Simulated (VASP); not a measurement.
Runs of VASP 6.6.1 on CmCrSi. The structure is that of space group P-6m2 (No. 187), or close to it. The cells are those of the table. 

| task | cell | k mesh | cutoff (eV) | gap on the mesh (eV) | pressure (GPa) | moment (μB) |
| --- | --- | --- | --- | --- | --- | --- |
| single point | a = 4.223, b = 4.223, c = 3.715 Å, angles 90.0, 90.0, 120.0°, 3 atoms | 6 × 6 × 4 | 520 | none | -0.9 | (a) |
| single point | a = 4.236, b = 4.236, c = 3.677 Å, angles 90.0, 90.0, 120.0°, 3 atoms | 8 × 8 × 8 | 520 | none | -6.3 | 7.34 |
| relaxation of shape and atoms at fixed volume | relaxed from a = 4.196, b = 4.196, c = 3.765 Å, angles 90.0, 90.0, 120.0°, 3 atoms | 6 × 6 × 4 | 600 | - | -0.6 | 9.64 |
| relaxation of shape and atoms at fixed volume | relaxed from a = 4.075, b = 4.075, c = 4.389 Å, angles 90.0, 90.0, 120.0°, 3 atoms | 6 × 6 × 4 | 600 | none | -7.1 | (b) |

Alike in all rows: level PBEsol; potentials or basis VASP PAW PBE potentials, release 64 (Cm, Cr_pv, Si); spin collinear, ferrimagnetic start; smearing gaussian 0.05 eV.

**Question.** Fill in the values left out.

**Answer.** (a) 3.93; (b) 3.90.

Caveats: some runs use coarse meshes; the magnetic or orbital state may not be the lowest; the PAW data sets were made with another functional, which shifts forces and pressure a little; spin-orbit coupling is left out, which moves the levels of the heavy elements; the stress differs along the axes, from -9 to -1 GPa (at least some runs); the highest band is partly filled, so the run has too few bands (at least some runs).

A k mesh can miss the band edges, and the runs leave out spin-orbit coupling on Cm.

A gap of «none» marks levels without a gap at the run's occupations.

Wall time of the runs with 3 atoms in the input: PBEsol single point (2 runs), 4.1 to 5.5 min each; PBEsol cell relaxation (2 runs), 11 to 13 min each. They ran on one MPI rank of Intel Xeon 6975P-C (Granite Rapids) or Intel Xeon Platinum 8488C (Sapphire Rapids). Launch command: `mpirun -np 1 vasp_std > vasp.out`. The times give a sense of scale, and aren't a controlled comparison. The hosts were shared with other jobs.
